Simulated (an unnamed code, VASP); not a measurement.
One calculation of TiO2, two programs

Contents of INCAR:

```
ALGO     = Normal         # electronic algorithm
EDIFF    = 1E-7           # SCF threshold, eV
ENCUT    = 520            # plane-wave cutoff, eV
GGA      = RP             # functional
ISIF     = 2              # what is computed and relaxed
ISMEAR   = -1             # smearing method
LASPH    = T              # aspherical terms in the spheres
LCHARG   = F              # write CHGCAR
LREAL    = F              # projectors in reciprocal space
LWAVE    = F              # write WAVECAR
NBANDS   = 60             # bands
NELM     = 60             # most SCF steps
PREC     = Accurate       # precision mode
SIGMA    = 0.05           # smearing width, eV
```

Contents of KPOINTS:

```
k-points
0
Gamma
  8 8 8
```

File POSCAR:

```
TiO2
1.0
   -4.3507577183      4.3507577183      1.8875555959
    4.3507577183     -4.3507577183      1.8875555959
    4.3507577183      4.3507577183     -1.8875555959
Ti O
4 8
Direct
    0.2922817050      0.9971447550      0.2894264600
    0.0028552450      0.2922817050      0.2951369500
    0.9971447550      0.7077182950      0.7048630500
    0.7077182950      0.0028552450      0.7105735400
    0.4988638250      0.8492152850      0.3480791100
    0.1616620200      0.1596026000      0.3212646200
    0.1507847150      0.4988638250      0.6496485400
    0.1596026000      0.8383379800      0.9979405800
    0.8403974000      0.1616620200      0.0020594200
    0.8492152850      0.5011361750      0.3503514600
    0.8383379800      0.8403974000      0.6787353800
    0.5011361750      0.1507847150      0.6519208900
```

input.yaml

```yaml
crystal:
  lattice:
    - [-4.3507577183, 4.3507577183, 1.8875555959]
    - [4.3507577183, -4.3507577183, 1.8875555959]
    - [4.3507577183, 4.3507577183, -1.8875555959]
  atoms:
    - { symbol: Ti, position: [0.292281705, 0.997144755, 0.28942646] }
    - { symbol: Ti, position: [0.002855245, 0.292281705, 0.29513695] }
    - { symbol: Ti, position: [0.997144755, 0.707718295, 0.70486305] }
    - { symbol: Ti, position: [0.707718295, 0.002855245, 0.71057354] }
    - { symbol: O, position: [0.498863825, 0.849215285, 0.34807911] }
    - { symbol: O, position: [0.16166202, 0.1596026, 0.32126462] }
    - { symbol: O, position: [0.150784715, 0.498863825, 0.64964854] }
    - { symbol: O, position: [0.1596026, 0.83833798, 0.99794058] }
    - { symbol: O, position: [0.8403974, 0.16166202, 0.00205942] }
    - { symbol: O, position: [0.849215285, 0.501136175, 0.35035146] }
    - { symbol: O, position: [0.83833798, 0.8403974, 0.67873538] }
    - { symbol: O, position: [0.501136175, 0.150784715, 0.65192089] }
hamiltonian:
  xc: rpbe
  pseudopotentials: { kind: paw }
kpoints:
  mp_grid: { grid: [8, 8, 8] }
  band_path:
    path:
      - [[0.0, 0.0, 0.0], [0.0, 0.0, 0.5], [-0.5, 0.5, 0.5], [0.0, 0.0, 0.0], [0.2970554265, 0.2970554265, -0.2970554265], [0.25, 0.25, 0.25], [0.0, 0.5, 0.0], [-0.2970554265, 0.7029445735, 0.2970554265], [-0.5, 0.5, 0.5]]
      - [[0.0, 0.0, 0.5], [0.25, 0.25, 0.25]]
    npoints: 10
scf:
  occupations: { method: fermi_dirac, width: 0.05 }
  n_extra_bands: 30
output:
  forces: true
  stress: true
  eigenvalues: true
  fatbands: false
```

Alike in both runs: functional RPBE; k mesh 8 × 8 × 8; occupations fermi-dirac, width 0.05 eV; no spin polarisation.

```csv
,VASP,unnamed code
version,VASP 6.6.1,unnamed code
potentials or method,"VASP PAW PBE potentials, release 64 (Ti_sv, O)",unnamed-code PAW
plane-wave cutoff (eV),520,420
valence electrons in the cell,96,96
task,single point,band structure
```

```csv
,VASP,unnamed code,unnamed code less VASP
gap on the k mesh at the Fermi level (eV),1.68,1.69,+0.018
least direct gap on the mesh (eV),2.36,2.37,+0.017
pressure (GPa),8.0,7.5,-0.46
"traceless stress, the component that is largest in VASP (GPa)",0.15,0.21,+0.063
rms of the force components (eV/Å),0.073,0.087,+0.0144
```

VASP's potentials were made for PBE, not for RPBE. Atom by atom the forces differ by 0.018 eV/Å (rms over components).

Run times:

- unnamed code: 20 s of wall time on 4 threads of an Arm Neoverse V2, started by `dft run input.yaml --threads 4 --pin off --max-ram 11264MiB --backend cpu --events-out ev --progress --plain --runs-dir out`.

Each time is that of a single run on a host shared with other jobs, which can slow it. A time includes anything else that the run computed. The unnamed code was a development build.
